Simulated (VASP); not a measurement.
# Zr2Si2C (P-4m2) in VASP: further runs, part 2 of 2

VASP 6.6.1. The steps go on from the part before.

### 3 Single point, PBE

Input file INCAR:

```
SYSTEM = Zr2Si2C
ALGO = Normal
EDIFF = 1E-6
ENCUT = 520
GGA = PE
ISIF = 2
ISMEAR = 0
LASPH = .True.
LCHARG = .True.
LELF = .True.
LREAL = .False.
LVHAR = .True.
LWAVE = .False.
NBANDS = 26
NELM = 60
PREC = Accurate
SIGMA = 0.1
```

Input file KPOINTS:

```
k-points
0
Gamma
  10 10 8
  0 0 0
```

Input file POSCAR:

```
Zr2Si2C
1.0
    3.6786645326      0.0000000000      0.0000000000
    0.0000000000      3.6786645326      0.0000000000
    0.0000000000      0.0000000000      5.6384078729
Zr Si C
2 2 1
Direct
    0.0000000000      0.5000000000      0.8256011628
    0.5000000000      0.0000000000      0.1743988372
    0.0000000000      0.5000000000      0.3167321752
    0.5000000000      0.0000000000      0.6832678248
    0.0000000000      0.0000000000      0.5000000000
```

Potentials or basis: VASP PAW PBE potentials, release 64 (Zr_sv, Si, C).

Run with:

```console
$ cat potpaw_PBE.64/Zr_sv/POTCAR potpaw_PBE.64/Si/POTCAR potpaw_PBE.64/C/POTCAR > POTCAR
$ mpirun -np 1 vasp_std > vasp.out
```

OUTCAR:

```text
SYSTEM = Zr2Si2C
   EDIFF = 1E-6
   ENCUT = 520
   GGA = PE
   ISIF = 2
   ISMEAR = 0
   LASPH = .True.
   LREAL = .False.
   NELM = 60
   PREC = Accurate

 ion  position               nearest neighbor table
   1  0.000  0.500  0.826-   5 2.60   5 2.60   4 2.72   4 2.72   4 2.72   4 2.72   3 2.77   3 2.87
                             2 3.26   2 3.26   2 3.26   2 3.26
   2  0.500  0.000  0.174-   5 2.60   5 2.60   3 2.72   3 2.72   3 2.72   3 2.72   4 2.77   4 2.87
                             1 3.26   1 3.26   1 3.26   1 3.26
   3  0.000  0.500  0.317-   5 2.11   5 2.11   2 2.72   2 2.72   2 2.72   2 2.72   1 2.77   1 2.87

   4  0.500  0.000  0.683-   5 2.11   5 2.11   1 2.72   1 2.72   1 2.72   1 2.72   2 2.77   2 2.87

   5  0.000  0.000  0.500-   3 2.11   4 2.11   3 2.11   4 2.11   1 2.60   1 2.60   2 2.60   2 2.60

  LATTYP: Found a simple tetragonal cell.
 ALAT       =     3.6786645326
 C/A-ratio  =     1.5327322790

  Lattice vectors:

 A1 = (   3.6786645326,   0.0000000000,   0.0000000000)
 A2 = (   0.0000000000,   3.6786645326,   0.0000000000)
 A3 = (   0.0000000000,   0.0000000000,   5.6384078729)

Analysis of symmetry for initial positions (statically):
=====================================================================
[... 184 lines left out ...]
 Fermi energy:        10.2126281827

 k-point     1 :       0.0000    0.0000    0.0000
  band No.  band energies     occupation
      1     -38.5493      2.00000
      2     -38.4701      2.00000
      3     -16.8552      2.00000
      4     -16.6546      2.00000
      5     -16.6546      2.00000
      6     -16.5629      2.00000
[... 685 lines left out ...]
     25      13.0933      0.00000
     26      13.6026      0.00000

 [... further k-points ...]

------------------------ aborting loop because EDIFF is reached ----------------------------------------

  FORCE on cell =-STRESS in cart. coord.  units (eV):
  Direction    XX          YY          ZZ          XY          YZ          ZX
  --------------------------------------------------------------------------------------
  -------------------------------------------------------------------------------------
  Total        0.0402722      0.0402722      0.0244839      0.0000000      0.0000000      0.0000000
  in kB        0.8456265      0.8456265      0.5141086      0.0000000      0.0000000      0.0000000
  external PRESSURE =       0.7351205 kB  Pullay stress =       0.0000000 kB

 VOLUME and BASIS-vectors are now :
 -----------------------------------------------------------------------------
  energy-cutoff  :      520.00
  volume of cell :       76.30
      direct lattice vectors                 reciprocal lattice vectors
     3.678664533  0.000000000  0.000000000     0.271837780  0.000000000  0.000000000
     0.000000000  3.678664533  0.000000000     0.000000000  0.271837780  0.000000000
     0.000000000  0.000000000  5.638407873     0.000000000  0.000000000  0.177355030

 POSITION                                       TOTAL-FORCE (eV/Angst)
 -----------------------------------------------------------------------------------
      0.00000      1.83933      4.65508         0.000000      0.000000     -0.001568
      1.83933      0.00000      0.98333        -0.000000     -0.000000      0.001568
      0.00000      1.83933      1.78587        -0.000000     -0.000000      0.003532
      1.83933      0.00000      3.85254        -0.000000     -0.000000     -0.003532
      0.00000      0.00000      2.81920         0.000000     -0.000000      0.000000
 -----------------------------------------------------------------------------------
    total drift:                                0.000000     -0.000000      0.000000

  FREE ENERGIE OF THE ION-ELECTRON SYSTEM (eV)
  ---------------------------------------------------
  free  energy   TOTEN  =       -37.6447568430 eV

  energy  without entropy=      -37.6338914486  energy(sigma->0) =      -37.63932415
```

OSZICAR:

```text
N       E                     dE             d eps       ncg     rms          rms(c)
DAV:   1     0.262982583192E+03    0.26298E+03   -0.18324E+04  5460   0.133E+03
DAV:   2    -0.183654767411E+02   -0.28135E+03   -0.27420E+03  6424   0.355E+02
DAV:   3    -0.390868112565E+02   -0.20721E+02   -0.20450E+02  9602   0.746E+01
DAV:   4    -0.401089517801E+02   -0.10221E+01   -0.10194E+01  7304   0.162E+01
DAV:   5    -0.401541422531E+02   -0.45190E-01   -0.45177E-01  8612   0.280E+00    0.221E+01
DAV:   6    -0.378228122544E+02    0.23313E+01   -0.10017E+01  6984   0.160E+01    0.943E+00
DAV:   7    -0.376581947691E+02    0.16462E+00   -0.20529E+00  7284   0.696E+00    0.435E+00
DAV:   8    -0.376472370595E+02    0.10958E-01   -0.21905E-01  7246   0.251E+00    0.917E-01
DAV:   9    -0.376446602010E+02    0.25769E-02   -0.27245E-02  7650   0.926E-01    0.450E-01
DAV:  10    -0.376447628764E+02   -0.10268E-03   -0.57512E-03  6976   0.532E-01    0.120E-01
DAV:  11    -0.376447420364E+02    0.20840E-04   -0.46909E-04  6800   0.142E-01    0.544E-02
DAV:  12    -0.376447595619E+02   -0.17526E-04   -0.37964E-05  7468   0.524E-02    0.132E-02
DAV:  13    -0.376447570867E+02    0.24752E-05   -0.39008E-06  5768   0.134E-02    0.470E-03
DAV:  14    -0.376447568430E+02    0.24369E-06   -0.52657E-07  3542   0.529E-03
   1 F= -.37644757E+02 E0= -.37639324E+02  d E =-.108654E-01
```

Wall time 69 s (1 thread of Intel Xeon 6975P-C (Granite Rapids), shared host); peak memory 0.31 GiB.

What came out:

```yaml
Free_energy: -37.6448 eV
Pressure: 0.1 GPa
Largest_force: 0.004 eV/Å
Band_gap_on_the_k_mesh: zero (bands 18 and 19 overlap by 1.19 eV)
```

Forces in eV/Å, atoms in the order of the input:
```
Zr   0.000  0.000 -0.002
Zr   0.000  0.000  0.002
Si   0.000  0.000  0.004
Si   0.000  0.000 -0.004
C    0.000  0.000  0.000
```

Levels at points of the mesh, in eV from the Fermi level:
| k point | band 15 | band 16 | band 17 | band 18 | band 19 | band 20 | band 21 | band 22 |
| --- | --- | --- | --- | --- | --- | --- | --- | --- |
| (0.00, 0.00, 0.00) | -2.92 | 0.35 | 0.35 | 0.44 | 0.51 | 0.70 | 0.71 | 1.16 |
| (0.50, 0.00, 0.00) | -3.22 | -1.85 | -1.24 | -0.89 | -0.08 | 1.00 | 1.60 | 2.27 |
| (0.50, 0.50, 0.00) | -3.57 | -1.38 | -1.28 | -1.08 | 2.23 | 2.23 | 3.11 | 3.11 |
| (0.00, 0.00, 0.50) | -2.96 | -1.80 | 0.38 | 0.70 | 0.70 | 0.92 | 1.31 | 1.31 |
| (0.50, 0.00, 0.50) | -2.94 | -2.18 | -1.49 | -0.69 | -0.01 | 0.65 | 2.37 | 2.39 |
| (0.50, 0.50, 0.50) | -4.45 | -1.27 | -1.21 | -0.63 | 2.25 | 2.59 | 2.59 | 3.57 |
